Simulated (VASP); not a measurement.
# ScAl2 (P-6m2) in VASP: single point with PBE

Aim: the single point of ScAl2 with PBE.

Everything below comes from runs of VASP 6.6.1. Logs are shortened: lines on timing, memory, paths and dates and some standing lists are left out, and cuts for length are marked.

## (1) The cell of the first run

It takes space group P-6m2 (No. 187, hexagonal). The conventional cell has a = 2.900 Å, b = 2.900 Å, c = 13.645 Å, α = 90.00°, β = 90.00°, γ = 120.00°. Within 3.7 Å of Sc (site symmetry 3m) lie 6 Al at 2.82 Å and 6 Sc at 2.90 Å. Al (site symmetry -6m2) has 12 Al at 2.82 to 2.90 Å within 3.7 Å. Al (site symmetry 3m) has 3 Sc at 2.82 Å and 9 Al at 2.82 to 2.90 Å within 3.7 Å. Within 3.7 Å of Al (site symmetry -6m2) lie 6 Sc at 2.82 Å and 6 Al at 2.90 Å.

## (2) Single point, PBE

INCAR reads:

```
SYSTEM = ScAl2
PREC     = Accurate       ! precision mode
ENCUT    = 520            ! plane-wave cutoff, eV
EDIFF    = 1E-6           ! SCF threshold, eV
ISMEAR   = 0              ! smearing method
SIGMA    = 0.1            ! smearing width, eV
LREAL    = .False.        ! projectors in reciprocal space
LASPH    = .True.         ! aspherical terms in the spheres
NELM     = 100            ! most SCF steps
ALGO     = Fast           ! electronic algorithm
ISIF     = 2              ! what is computed and relaxed
LWAVE    = .False.        ! write WAVECAR
LCHARG   = .False.        ! write CHGCAR
GGA      = PE             ! functional
NBANDS   = 26             ! bands
```

KPOINTS reads:

```
regular mesh
0
Gamma
  6 6 2
  0 0 0
```

POSCAR reads:

```
ScAl2
1.0
    2.9000991200      0.0000000000      0.0000000000
   -1.4500495600      2.5115595100      0.0000000000
    0.0000000000      0.0000000000     13.6453002600
Sc Al
2 4
Direct
    0.3333333300      0.6666666700      0.3333333300
    0.3333333300      0.6666666700      0.6666666700
    0.3333333300      0.6666666700      0.0000000000
    0.6666666700      0.3333333300      0.1666666700
    0.6666666700      0.3333333300      0.5000000000
    0.6666666700      0.3333333300      0.8333333300
```

Potentials or basis: VASP PAW PBE potentials, release 64 (Sc_sv, Al).

Launch:

```console
$ cat potpaw_PBE.64/Sc_sv/POTCAR potpaw_PBE.64/Al/POTCAR > POTCAR
$ mpirun -np 1 vasp_std > vasp.out
```

OUTCAR:

```text
SYSTEM = ScAl2
   PREC = Accurate
   ENCUT = 520
   EDIFF = 1E-6
   ISMEAR = 0
   LREAL = .False.
   LASPH = .True.
   NELM = 100
   ISIF = 2
   GGA = PE

 ion  position               nearest neighbor table
   1  0.333  0.667  0.333-   4 2.82   4 2.82   4 2.82   5 2.82   5 2.82   5 2.82
   2  0.333  0.667  0.667-   6 2.82   6 2.82   6 2.82   5 2.82   5 2.82   5 2.82
   3  0.333  0.667  0.000-   4 2.82   6 2.82   4 2.82   6 2.82   4 2.82   6 2.82
   4  0.667  0.333  0.167-   1 2.82   1 2.82   1 2.82   3 2.82   3 2.82   3 2.82
   5  0.667  0.333  0.500-   1 2.82   2 2.82   1 2.82   2 2.82   1 2.82   2 2.82
   6  0.667  0.333  0.833-   2 2.82   2 2.82   2 2.82   3 2.82   3 2.82   3 2.82

  LATTYP: Found a hexagonal cell.
 ALAT       =     2.9000991200
 C/A-ratio  =     4.7051151341

  Lattice vectors:

 A1 = (   2.9000991200,   0.0000000000,   0.0000000000)
 A2 = (  -1.4500495600,   2.5115595100,   0.0000000000)
 A3 = (   0.0000000000,   0.0000000000,  13.6453002600)

Analysis of symmetry for initial positions (statically):
=====================================================================
 Subroutine PRICEL returns:
 Original cell was already a primitive cell.

 Routine SETGRP: Setting up the symmetry group for a
 hexagonal supercell.

 Subroutine GETGRP returns: Found 12 space group operations
 (whereof 12 operations were pure point group operations)
 out of a pool of 24 trial point group operations.

The static configuration has the point symmetry D_3h.

Analysis of symmetry for dynamics (positions and initial velocities):
=====================================================================
 Subroutine PRICEL returns:
 Original cell was already a primitive cell.

 Routine SETGRP: Setting up the symmetry group for a
 hexagonal supercell.

 Subroutine GETGRP returns: Found 12 space group operations
 (whereof 12 operations were pure point group operations)
 out of a pool of 24 trial point group operations.

The dynamic configuration has the point symmetry D_3h.

 Subroutine INISYM returns: Found 12 space group operations
 (whereof 12 operations are pure point group operations),
 and found     1 'primitive' translations

----------------------------------------------------------------------------------------

                                     Primitive cell

  volume of cell :      99.3892

  direct lattice vectors                    reciprocal lattice vectors
     2.900099120  0.000000000  0.000000000     0.344815801  0.199079495  0.000000000
    -1.450049560  2.511559510  0.000000000     0.000000000  0.398158991  0.000000000
     0.000000000  0.000000000 13.645300260     0.000000000  0.000000000  0.073285306

  length of vectors
     2.900099120  2.900099119 13.645300260     0.398158991  0.398158991  0.073285306

  position of ions in fractional coordinates (direct lattice)
     0.333333330  0.666666670  0.333333330
     0.333333330  0.666666670  0.666666670
     0.333333330  0.666666670  0.000000000
     0.666666670  0.333333330  0.166666670
     0.666666670  0.333333330  0.500000000
     0.666666670  0.333333330  0.833333330

  ion indices of the primitive-cell ions
   primitive index   ion index
                 1           1
                 2           2
                 3           3
                 4           4
                 5           5
                 6           6

----------------------------------------------------------------------------------------

 KPOINTS: regular mesh

Automatic generation of k-mesh.
 Grid dimensions read from file:
 generate k-points for:    6    6    2

 Generating k-lattice:

  Cartesian coordinates                     Fractional coordinates (reciprocal lattice)
     0.057469300  0.033179916  0.000000000     0.166666667  0.000000000  0.000000000
     0.000000000  0.066359832  0.000000000     0.000000000  0.166666667  0.000000000
     0.000000000  0.000000000  0.036642653     0.000000000  0.000000000  0.500000000

  Length of vectors
     0.066359832  0.066359832  0.036642653

  Shift w.r.t. Gamma in fractional coordinates (k-lattice)
     0.000000000  0.000000000  0.000000000

 Subroutine IBZKPT returns following result:
 ===========================================

 Found     14 irreducible k-points:

 Following reciprocal coordinates:
            Coordinates               Weight
  0.000000  0.000000  0.000000      1.000000
  0.166667 -0.000000  0.000000      6.000000
  0.333333  0.000000  0.000000      6.000000
  0.500000  0.000000  0.000000      3.000000
  0.166667  0.166667  0.000000      6.000000
  0.333333  0.166667  0.000000     12.000000
  0.333333  0.333333  0.000000      2.000000
  0.000000  0.000000  0.500000      1.000000
  0.166667 -0.000000  0.500000      6.000000
  0.333333  0.000000  0.500000      6.000000
  0.500000  0.000000  0.500000      3.000000
  0.166667  0.166667  0.500000      6.000000
  0.333333  0.166667  0.500000     12.000000
  0.333333  0.333333  0.500000      2.000000
   k-points           NKPTS =     14   k-points in BZ     NKDIM =     14   number of bands    NBANDS=     26
   number of dos      NEDOS =    301   number of ions     NIONS =      6
   total plane-waves  NPLWV =  62208
   dimension x,y,z NGX =    24 NGY =   24 NGZ =  108
   dimension x,y,z NGXF=    48 NGYF=   48 NGZF=  216
   ions per type =               2   4
   NGX,Y,Z   is equivalent  to a cutoff of  13.76, 13.76, 13.16 a.u.
   NGXF,Y,Z  is equivalent  to a cutoff of  27.52, 27.52, 26.32 a.u.
 SYSTEM =  ScAl2
   PREC   = accura    normal or accurate (medium, high low for compatibility)
   ISTART =      0    job   : 0-new  1-cont  2-samecut
   ICHARG =      2    charge: 1-file 2-atom 10-const
   ISPIN  =      1    spin polarized calculation?
   LNONCOLLINEAR =      F non collinear calculations
   LSORBIT =      F    spin-orbit coupling
   LASPH  =      T    aspherical Exc in radial PAW
   ENCUT  =  520.0 eV  38.22 Ry    6.18 a.u.   5.39  5.39 25.37*2*pi/ulx,y,z
   NELM   =    100;   NELMIN=  2; NELMDL= -5     # of ELM steps
   EDIFF  = 0.1E-05   stopping-criterion for ELM
   LREAL  =      F    real-space projection
   EDIFFG = 0.1E-04   stopping-criterion for IOM
   NSW    =      0    number of steps for IOM
   IBRION =     -1    ionic relax: 0-MD 1-quasi-New 2-CG
   NFREE  =      0    steps in history (QN), initial steepest desc. (CG)
   ISIF   =      2    stress and relaxation
   ISYM   =      2    0-nonsym 1-usesym 2-fastsym
   POTIM  = 0.5000    time-step for ionic-motion
   TEBEG  =    0.0;   TEEND  =   0.0 temperature during run
   PSTRESS=    0.0 pullay stress
   NELECT =      34.0000    total number of electrons
   NUPDOWN=      -1.0000    fix difference up-down
   EMIN   =  10.00;   EMAX   =-10.00  energy-range for DOS
   EFERMI =   0.00;   METHOD = LEGACY
   ISMEAR =     0;   SIGMA  =   0.10  broadening in eV -4-tet -1-fermi 0-gaus
   EFERMI_NEDOS =   21; number of points for ismear=-14 and -15
   IALGO  =     68    algorithm
   IMIX   =      4    mixing-type and parameters
     AMIX     =   0.40;   BMIX     =  1.00
     AMIX_MAG =   1.60;   BMIX_MAG =  1.00
  volume/ion in A,a.u.               =      16.56       111.79
  Fermi-wavevector in a.u.,A,eV,Ry     =   1.144954  2.163649 17.836142  1.310919
  Thomas-Fermi vector in A             =   2.281644
   LORBIT       =      0    0 simple, 1 ext, 2 COOP (PROOUT), +10 PAW based schemes
   GGA     = PE    functional components
   LHFCALC =     F    Hartree Fock is set to
   AEXX    =    0.0000 exact exchange contribution
   IVDW    =     0    specifies the selected vdW correction
   LEPSILON=     F    determine dielectric tensor
   LRPA    =     F    only Hartree local field effects (RPA)
 non-spin polarized calculation
 RMM-DIIS sequential band-by-band and
 Gauss-broadening in eV      SIGMA  =   0.10
  energy-cutoff  :      520.00
  volume of cell :       99.39
 maximum number of plane-waves:      2727
 NGX is ok and might be reduce to    24
   NGX = 11   NGY = 11   NGZ = 51

 number of electron      33.9999998 magnetization

 Free energy of the ion-electron system (eV)
  ---------------------------------------------------
  ext. energy  EPLUGINS =         0.00000000
  ---------------------------------------------------
  free energy    TOTEN  =       -27.48812303 eV

  energy without entropy =      -27.46143167  energy(sigma->0) =      -27.47477735

 E-fermi :   7.4016     XC(G=0): -10.6531

 val. band max:        7.3739737778   @ k =   0.1667   0.1667   0.5000
 cond. band min:       7.4088321104   @ k =   0.5000   0.0000   0.5000
 fundamental gap:      0.0348583326
 Fermi energy:         7.4016367053

 k-point     1 :       0.0000    0.0000    0.0000
  band No.  band energies     occupation
      1     -41.2406      2.00000
      2     -41.2403      2.00000
      3     -20.0229      2.00000
      4     -20.0133      2.00000
      5     -19.4273      2.00000
      6     -19.4273      2.00000
[... 18 lines left out ...]
     25      11.4871      0.00000
     26      12.6972      0.00000

 k-point     2 :       0.1667   -0.0000    0.0000
  band No.  band energies     occupation
      1     -41.1992      2.00000
      2     -41.1990      2.00000
      3     -19.9784      2.00000
      4     -19.9700      2.00000
      5     -19.6716      2.00000
      6     -19.6711      2.00000
[... 18 lines left out ...]
     25      11.1995      0.00000
     26      12.3571      0.00000

 k-point     3 :       0.3333    0.0000    0.0000
  band No.  band energies     occupation
      1     -41.1155      2.00000
      2     -41.1154      2.00000
      3     -20.1385      2.00000
      4     -20.1375      2.00000
      5     -19.8883      2.00000
      6     -19.8824      2.00000
[... 282 lines left out ...]
 k-point    13 :       0.3333    0.1667    0.5000
  band No.  band energies     occupation
      1     -41.0732      2.00000
      2     -41.0731      2.00000
      3     -20.2445      2.00000
      4     -20.2435      2.00000
      5     -19.8430      2.00000
      6     -19.8384      2.00000
[... 18 lines left out ...]
     25      10.2397      0.00000
     26      10.8208      0.00000

 k-point    14 :       0.3333    0.3333    0.5000
  band No.  band energies     occupation
      1     -41.0520      2.00000
      2     -41.0519      2.00000
      3     -20.0834      2.00000
      4     -20.0824      2.00000
      5     -20.0754      2.00000
      6     -20.0749      2.00000
[... 18 lines left out ...]
     25      10.5412      0.00000
     26      10.5735      0.00000

------------------------ aborting loop because EDIFF is reached ----------------------------------------

  FORCE on cell =-STRESS in cart. coord.  units (eV):
  Direction    XX          YY          ZZ          XY          YZ          ZX
  --------------------------------------------------------------------------------------
  -------------------------------------------------------------------------------------
  Total        7.8703419      7.8703419      9.9890898      0.0000000      0.0000000      0.0000000
  in kB      126.8717037    126.8717036    161.0264016      0.0000000      0.0000000      0.0000000
  external PRESSURE =     138.2566030 kB  Pullay stress =       0.0000000 kB

 VOLUME and BASIS-vectors are now :
 -----------------------------------------------------------------------------
  energy-cutoff  :      520.00
  volume of cell :       99.39
      direct lattice vectors                 reciprocal lattice vectors
     2.900099120  0.000000000  0.000000000     0.344815801  0.199079495  0.000000000
    -1.450049560  2.511559510  0.000000000     0.000000000  0.398158991  0.000000000
     0.000000000  0.000000000 13.645300260     0.000000000  0.000000000  0.073285306

 POSITION                                       TOTAL-FORCE (eV/Angst)
 -----------------------------------------------------------------------------------
     -0.00000      1.67437      4.54843        -0.000000     -0.000000     -0.418783
     -0.00000      1.67437      9.09687        -0.000000      0.000000      0.418783
     -0.00000      1.67437      0.00000         0.000000     -0.000000      0.000000
      1.45005      0.83719      2.27422         0.000000     -0.000000     -0.618006
      1.45005      0.83719      6.82265         0.000000     -0.000000      0.000000
      1.45005      0.83719     11.37108         0.000000     -0.000000      0.618006
 -----------------------------------------------------------------------------------
    total drift:                                0.000031     -0.000018     -0.000000

  FREE ENERGIE OF THE ION-ELECTRON SYSTEM (eV)
  ---------------------------------------------------
  free  energy   TOTEN  =       -27.4881230280 eV

  energy  without entropy=      -27.4614316712  energy(sigma->0) =      -27.47477735
```

It took 47 s on 1 thread of Intel Xeon Platinum 8375C at 2.90GHz (Ice Lake), shared host; peak memory 0.24 GiB.

What came out:

- Free energy: -27.4881 eV
- Pressure: 13.8 GPa
- Largest force: 0.618 eV/Å
- Band gap on the k mesh: zero (bands 17 and 18 overlap by 2.56 eV)

Forces in eV/Å, atoms in the order of the input:
```
Sc   0.000  0.000 -0.419
Sc   0.000  0.000  0.419
Al   0.000  0.000  0.000
Al   0.000  0.000 -0.618
Al   0.000  0.000  0.000
Al   0.000  0.000  0.618
```

Stress tensor (GPa, compression positive):
```
12.69  0.00  0.00
 0.00 12.69  0.00
 0.00  0.00 16.10
```

Levels at points of the mesh, in eV from the Fermi level:
```
           k point  band 12  band 13  band 14  band 15  band 16  band 17  band 18  band 19  band 20  band 21
(0.00, 0.00, 0.00)    -6.68    -4.95    -2.53    -2.19    -0.05     1.25     2.21     2.21     2.22     2.22
(0.50, 0.00, 0.00)    -3.70    -3.63    -3.39    -2.03    -1.44    -1.23    -0.85    -0.34     0.82     1.51
(0.00, 0.00, 0.50)    -6.98    -4.15    -3.80    -1.26    -0.34     1.28     2.21     2.21     2.22     2.22
(0.50, 0.00, 0.50)    -3.95    -3.20    -3.07    -2.43    -1.98    -0.89    -0.49     0.01     0.21     1.81
```

Caveat: the k points lie up to 0.42 Å⁻¹ apart, too coarse for converged energies and pressures of a metal.
